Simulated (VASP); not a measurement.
# In3Hg2 (P1) in VASP: single point with PBEsol

Aim: the single point of In3Hg2 with PBEsol.

Everything below comes from runs of VASP 6.6.1. Logs are shortened: lines on timing, memory, paths and dates and some standing lists are left out, and cuts for length are marked.

## Step 1: The cell of the first run

The typed cell holds 5 atoms: a = 5.309 Å, b = 5.252 Å, c = 6.327 Å, α = 91.32°, β = 86.21°, γ = 117.84°.

## Step 2: Single point, PBEsol

File INCAR:

```
  ALGO = Normal
  EDIFF = 1E-6
  ENCUT = 400
  GGA = PS
  GGA_COMPAT = False
  ISIF = 2
  ISMEAR = 0
  LASPH = True
  LCHARG = False
  LREAL = False
  LWAVE = False
  NBANDS = 40
  NELM = 120
  PREC = Accurate
  SIGMA = 0.1
```

File KPOINTS:

```
k-points
0
Gamma
  3 3 3
```

File POSCAR:

```
In3Hg2
1.0
    5.3044900000      0.1151750000      0.1748560000
   -2.5525000000      4.5900230000     -0.0620400000
    0.2088310000      0.0350120000      6.3236550000
In Hg
3 2
Direct
    0.0499787311      0.0226248788      0.9601846664
    0.0128307571      0.9793813160      0.4500585946
    0.7079471156      0.3807849422      0.2926010507
    0.3216439379      0.6399835912      0.2614605334
    0.6111266387      0.2813573279      0.7678191250
```

Potentials or basis: VASP PAW PBE potentials, release 64 (In_d, Hg).

Launch:

```console
> cat potpaw_PBE.64/In_d/POTCAR potpaw_PBE.64/Hg/POTCAR > POTCAR
> mpirun -np 1 vasp_std > vasp.out
```

OUTCAR:

```text
EDIFF = 1E-6
   ENCUT = 400
   GGA = PS
   ISIF = 2
   ISMEAR = 0
   LASPH = True
   LREAL = False
   NELM = 120
   PREC = Accurate

 ion  position               nearest neighbor table
   1  0.050  0.023  0.960-   5 2.83   2 3.10   2 3.24   4 3.46   5 3.49   4 3.61   3 3.63   5 3.71
                             3 3.71   4 3.82   3 3.85
   2  0.013  0.979  0.450-   3 2.97   1 3.10   4 3.11   1 3.24   4 3.28   3 3.38   3 3.40   4 3.53
                             5 3.55   5 3.68   5 3.81
   3  0.708  0.381  0.293-   4 2.88   4 2.96   2 2.97   5 3.03   2 3.38   5 3.38   2 3.40   4 3.46
                             1 3.63   1 3.71   1 3.85
   4  0.322  0.640  0.261-   3 2.88   3 2.96   2 3.11   2 3.28   1 3.46   3 3.46   2 3.53   1 3.61
                             1 3.82
   5  0.611  0.281  0.768-   1 2.83   3 3.03   3 3.38   1 3.49   2 3.55   2 3.68   1 3.71   2 3.81

  LATTYP: Found a triclinic cell.
 ALAT       =     5.2523724499
 B/A-ratio  =     2.1294827564
 C/A-ratio  =     1.0107091188
 COS(alpha) =     0.0013449058
 COS(beta)  =     0.4670218921
 COS(gamma) =     0.7305502857

  Lattice vectors:

 A1 = (  -2.5525000000,   4.5900230000,  -0.0620400000)
 A2 = (  -0.0093410000,   9.2602090000,  -6.2728790000)
 A3 = (  -5.3044900000,  -0.1151750000,  -0.1748560000)

Analysis of symmetry for initial positions (statically):
=====================================================================
 Subroutine PRICEL returns:
 Original cell was already a primitive cell.

 Routine SETGRP: Setting up the symmetry group for a
 triclinic supercell.

 Subroutine GETGRP returns: Found  1 space group operations
 (whereof  1 operations were pure point group operations)
 out of a pool of  2 trial point group operations.

The static configuration has the point symmetry C_1 .

Analysis of symmetry for dynamics (positions and initial velocities):
=====================================================================
 Subroutine PRICEL returns:
 Original cell was already a primitive cell.

 Routine SETGRP: Setting up the symmetry group for a
 triclinic supercell.

 Subroutine GETGRP returns: Found  1 space group operations
 (whereof  1 operations were pure point group operations)
 out of a pool of  2 trial point group operations.

The dynamic configuration has the point symmetry C_1 .

 Subroutine INISYM returns: Found  1 space group operations
 (whereof  1 operations are pure point group operations),
 and found     1 'primitive' translations

----------------------------------------------------------------------------------------

                                     Primitive cell

  volume of cell :     155.6525

  direct lattice vectors                    reciprocal lattice vectors
     5.304490000  0.115175000  0.174856000     0.186491662  0.103616538 -0.006732351
    -2.552500000  4.590023000 -0.062040000    -0.004639854  0.215269582 -0.001038651
     0.208831000  0.035012000  6.323655000    -0.005202220 -0.000753148  0.158312361

  length of vectors
     5.308620731  5.252372450  6.327199126     0.213449881  0.215322085  0.158399602

  position of ions in fractional coordinates (direct lattice)
     0.049978731  0.022624879  0.960184666
     0.012830757  0.979381316  0.450058595
     0.707947116  0.380784942  0.292601051
     0.321643938  0.639983591  0.261460533
     0.611126639  0.281357328  0.767819125

  ion indices of the primitive-cell ions
   primitive index   ion index
                 1           1
                 2           2
                 3           3
                 4           4
                 5           5

----------------------------------------------------------------------------------------

 KPOINTS: k-points

Automatic generation of k-mesh.
 Grid dimensions read from file:
 generate k-points for:    3    3    3

 Generating k-lattice:

  Cartesian coordinates                     Fractional coordinates (reciprocal lattice)
     0.062163887  0.034538846 -0.002244117     0.333333333  0.000000000  0.000000000
    -0.001546618  0.071756527 -0.000346217     0.000000000  0.333333333  0.000000000
    -0.001734073 -0.000251049  0.052770787     0.000000000 -0.000000000  0.333333333

  Length of vectors
     0.071149960  0.071774028  0.052799867

  Shift w.r.t. Gamma in fractional coordinates (k-lattice)
     0.000000000  0.000000000  0.000000000

 Subroutine IBZKPT returns following result:
 ===========================================

 Found     14 irreducible k-points:

 Following reciprocal coordinates:
            Coordinates               Weight
  0.000000  0.000000  0.000000      1.000000
  0.333333 -0.000000  0.000000      2.000000
 -0.000000  0.333333  0.000000      2.000000
  0.333333  0.333333  0.000000      2.000000
 -0.333333  0.333333  0.000000      2.000000
  0.000000 -0.000000  0.333333      2.000000
  0.333333 -0.000000  0.333333      2.000000
 -0.333333  0.000000  0.333333      2.000000
 -0.000000  0.333333  0.333333      2.000000
  0.333333  0.333333  0.333333      2.000000
 -0.333333  0.333333  0.333333      2.000000
  0.000000 -0.333333  0.333333      2.000000
  0.333333 -0.333333  0.333333      2.000000
 -0.333333 -0.333333  0.333333      2.000000
   k-points           NKPTS =     14   k-points in BZ     NKDIM =     14   number of bands    NBANDS=     40
   number of dos      NEDOS =    301   number of ions     NIONS =      5
   total plane-waves  NPLWV =  54432
   dimension x,y,z NGX =    36 NGY =   36 NGZ =   42
   dimension x,y,z NGXF=    72 NGYF=   72 NGZF=   84
   ions per type =               3   2
   NGX,Y,Z   is equivalent  to a cutoff of  11.27, 11.39, 11.04 a.u.
   NGXF,Y,Z  is equivalent  to a cutoff of  22.55, 22.79, 22.07 a.u.
 SYSTEM =  unknown system
   PREC   = accura    normal or accurate (medium, high low for compatibility)
   ISTART =      0    job   : 0-new  1-cont  2-samecut
   ICHARG =      2    charge: 1-file 2-atom 10-const
   ISPIN  =      1    spin polarized calculation?
   LNONCOLLINEAR =      F non collinear calculations
   LSORBIT =      F    spin-orbit coupling
   LASPH  =      T    aspherical Exc in radial PAW
   ENCUT  =  400.0 eV  29.40 Ry    5.42 a.u.   8.66  8.57 10.32*2*pi/ulx,y,z
   NELM   =    120;   NELMIN=  2; NELMDL= -5     # of ELM steps
   EDIFF  = 0.1E-05   stopping-criterion for ELM
   LREAL  =      F    real-space projection
   EDIFFG = 0.1E-04   stopping-criterion for IOM
   NSW    =      0    number of steps for IOM
   IBRION =     -1    ionic relax: 0-MD 1-quasi-New 2-CG
   NFREE  =      0    steps in history (QN), initial steepest desc. (CG)
   ISIF   =      2    stress and relaxation
   ISYM   =      2    0-nonsym 1-usesym 2-fastsym
   POTIM  = 0.5000    time-step for ionic-motion
   TEBEG  =    0.0;   TEEND  =   0.0 temperature during run
   PSTRESS=    0.0 pullay stress
   NELECT =      63.0000    total number of electrons
   NUPDOWN=      -1.0000    fix difference up-down
   EMIN   =  10.00;   EMAX   =-10.00  energy-range for DOS
   EFERMI =   0.00;   METHOD = LEGACY
   ISMEAR =     0;   SIGMA  =   0.10  broadening in eV -4-tet -1-fermi 0-gaus
   EFERMI_NEDOS =   21; number of points for ismear=-14 and -15
   IALGO  =     38    algorithm
   IMIX   =      4    mixing-type and parameters
     AMIX     =   0.40;   BMIX     =  1.00
     AMIX_MAG =   1.60;   BMIX_MAG =  1.00
  volume/ion in A,a.u.               =      31.13       210.08
  Fermi-wavevector in a.u.,A,eV,Ry     =   1.210978  2.288417 19.952510  1.466468
  Thomas-Fermi vector in A             =   2.346508
   LORBIT       =      0    0 simple, 1 ext, 2 COOP (PROOUT), +10 PAW based schemes
   GGA     = PS    functional components
   LHFCALC =     F    Hartree Fock is set to
   AEXX    =    0.0000 exact exchange contribution
   IVDW    =     0    specifies the selected vdW correction
   LEPSILON=     F    determine dielectric tensor
   LRPA    =     F    only Hartree local field effects (RPA)
 non-spin polarized calculation
 Gauss-broadening in eV      SIGMA  =   0.10
  energy-cutoff  :      400.00
  volume of cell :      155.65
 maximum number of plane-waves:      2841
 NGX is ok and might be reduce to    36
   NGX = 17   NGY = 17   NGZ = 21

 number of electron      62.9999994 magnetization

 Free energy of the ion-electron system (eV)
  ---------------------------------------------------
  ext. energy  EPLUGINS =         0.00000000
  ---------------------------------------------------
  free energy    TOTEN  =        -9.47218169 eV

  energy without entropy =       -9.44834413  energy(sigma->0) =       -9.46026291

 E-fermi :   3.8700     XC(G=0):  -9.4344

 val. band max:        3.8525819724   @ k =   0.3333  -0.3333   0.3333
 cond. band min:       3.8845343407   @ k =  -0.0000   0.3333   0.0000
 fundamental gap:      0.0319523682
 Fermi energy:         3.8700324215

 k-point     1 :       0.0000    0.0000    0.0000
  band No.  band energies     occupation
      1     -11.0203      2.00000
      2     -10.9056      2.00000
      3     -10.8953      2.00000
      4     -10.8525      2.00000
      5     -10.8368      2.00000
      6     -10.7954      2.00000
[... 32 lines left out ...]
     39       8.1253      0.00000
     40       8.6832      0.00000

 k-point     2 :       0.3333   -0.0000    0.0000
  band No.  band energies     occupation
      1     -11.0206      2.00000
      2     -10.9090      2.00000
      3     -10.8950      2.00000
      4     -10.8505      2.00000
      5     -10.8350      2.00000
      6     -10.8049      2.00000
[... 32 lines left out ...]
     39       8.2348      0.00000
     40       9.2712      0.00000

 k-point     3 :      -0.0000    0.3333    0.0000
  band No.  band energies     occupation
      1     -11.0212      2.00000
      2     -10.9045      2.00000
      3     -10.8880      2.00000
      4     -10.8548      2.00000
      5     -10.8393      2.00000
      6     -10.8055      2.00000
[... 423 lines left out ...]
  band No.  band energies     occupation
      1     -10.9327      2.00000
      2     -10.8725      2.00000
      3     -10.8622      2.00000
      4     -10.8411      2.00000
      5     -10.8353      2.00000
      6     -10.8061      2.00000
[... 32 lines left out ...]
     39       9.0775      0.00000
     40       9.4795      0.00000

 k-point    14 :      -0.3333   -0.3333    0.3333
  band No.  band energies     occupation
      1     -10.9334      2.00000
      2     -10.8750      2.00000
      3     -10.8594      2.00000
      4     -10.8431      2.00000
      5     -10.8362      2.00000
      6     -10.8204      2.00000
[... 32 lines left out ...]
     39       8.8187      0.00000
     40       9.1875      0.00000

------------------------ aborting loop because EDIFF is reached ----------------------------------------

  FORCE on cell =-STRESS in cart. coord.  units (eV):
  Direction    XX          YY          ZZ          XY          YZ          ZX
  --------------------------------------------------------------------------------------
  -------------------------------------------------------------------------------------
  Total       -0.2451342     -1.1345222     -3.4246026      0.7144432     -0.0676399     -0.0133881
  in kB       -2.5232394    -11.6779729    -35.2504492      7.3539758     -0.6962376     -0.1378073
  external PRESSURE =     -16.4838872 kB  Pullay stress =       0.0000000 kB

 VOLUME and BASIS-vectors are now :
 -----------------------------------------------------------------------------
  energy-cutoff  :      400.00
  volume of cell :      155.65
      direct lattice vectors                 reciprocal lattice vectors
     5.304490000  0.115175000  0.174856000     0.186491662  0.103616538 -0.006732351
    -2.552500000  4.590023000 -0.062040000    -0.004639854  0.215269582 -0.001038651
     0.208831000  0.035012000  6.323655000    -0.005202220 -0.000753148  0.158312361

 POSITION                                       TOTAL-FORCE (eV/Angst)
 -----------------------------------------------------------------------------------
      0.40788      0.14322      6.07921        -0.355956     -0.196308      0.228455
     -2.33782      4.51262      2.78750        -0.042609      0.345955      0.057498
      2.84445      1.83959      1.95047        -0.269841     -0.777903     -0.229690
      0.12720      2.98374      1.66992         0.250422      0.332628     -0.110656
      2.68389      1.38871      4.94483         0.417984      0.295628      0.054393
 -----------------------------------------------------------------------------------
    total drift:                                0.000528      0.000117      0.002963

  FREE ENERGIE OF THE ION-ELECTRON SYSTEM (eV)
  ---------------------------------------------------
  free  energy   TOTEN  =        -9.4721816877 eV

  energy  without entropy=       -9.4483441263  energy(sigma->0) =       -9.46026291
```

Wall time 56 s (1 thread of Intel Xeon (Emerald Rapids), shared host); peak memory 0.24 GiB.

What came out:

```
Free energy            : -9.4722 eV
Pressure               : -1.6 GPa
Largest force          : 0.855 eV/Å
Band gap on the k mesh : zero (an odd number of electrons rules out a gap without spin polarisation)
```

Forces on the atoms (eV/Å):
```
In  -0.356 -0.196  0.228
In  -0.043  0.346  0.057
In  -0.270 -0.778 -0.230
Hg   0.250  0.333 -0.111
Hg   0.418  0.296  0.054
```

Levels at points of the mesh, in eV from the Fermi level:
```tsv
k point	band 28	band 29	band 30	band 31	band 32	band 33	band 34	band 35
(0.00, 0.00, 0.00)	-3.75	-2.39	-0.67	-0.17	0.22	0.43	1.12	1.36
```

Caveat: the k points lie up to 0.45 Å⁻¹ apart, too coarse for converged energies and pressures of a metal; the PAW data sets were made with another functional, which shifts forces and pressure a little; spin-orbit coupling is left out, which moves the levels of the heavy elements.

The gap in the log of VASP goes by the Fermi energy; the results here count the filled bands.